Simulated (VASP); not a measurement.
LiSb3:

```
Li Sb
1.0
     5.11000    0.00000    0.00000
     0.00000    5.11000    0.00000
     0.00000    0.00000    5.11000
Li Sb
1 3
Direct
  0.00000 0.00000 0.00000
  0.50000 0.00000 0.00000
  0.00000 0.00000 0.50000
  0.00000 0.50000 0.00000
```

```yaml
Program: VASP 6.6.1
Task: relaxation of cell and atoms
Functional: PBE
Potentials_or_basis: VASP PAW PBE potentials, release 64 (Li_sv, Sb)
Cutoff: 750 eV
k_mesh: 5 × 5 × 5
Occupations: fermi-dirac, width 0.01 eV
Spin: no spin polarisation
```

At the start: pressure -1.7 GPa; volume 33.36 Å³/atom.

**Question.** How do energy, volume and symmetry change on relaxing?

**Answer.** Over 3 steps the energy falls by 10.9 meV/atom and the volume is 31.42 Å³/atom (-5.8 %); space group Pm-3m (No. 221, to 0.1 Å) before and after.

The path:
```tsv
step	energy change (eV)	largest force (eV/Å)	pressure (GPa)	volume (Å³)
1	0.0000	0.0000	-1.67	133.43
2	-0.0425	0.0000	-0.30	126.83
3	-0.0436	0.0000	-0.01	125.69
```

Final structure:
```
CELL_PARAMETERS angstrom
5.00922 0.00000 0.00000
0.00000 5.00922 0.00000
0.00000 0.00000 5.00922
ATOMIC_POSITIONS crystal
Li 0.00000 0.00000 0.00000
Sb 0.50000 0.00000 0.00000
Sb 0.00000 0.00000 0.50000
Sb 0.00000 0.50000 0.00000
```

Run time: the PBE cell relaxation behind this (4 atoms in its input) took 1.8 min of wall time on one MPI rank of Intel Xeon 8481C. The command was `mpirun -np 1 vasp_std > vasp.out`. The host was shared, so the time is rough.
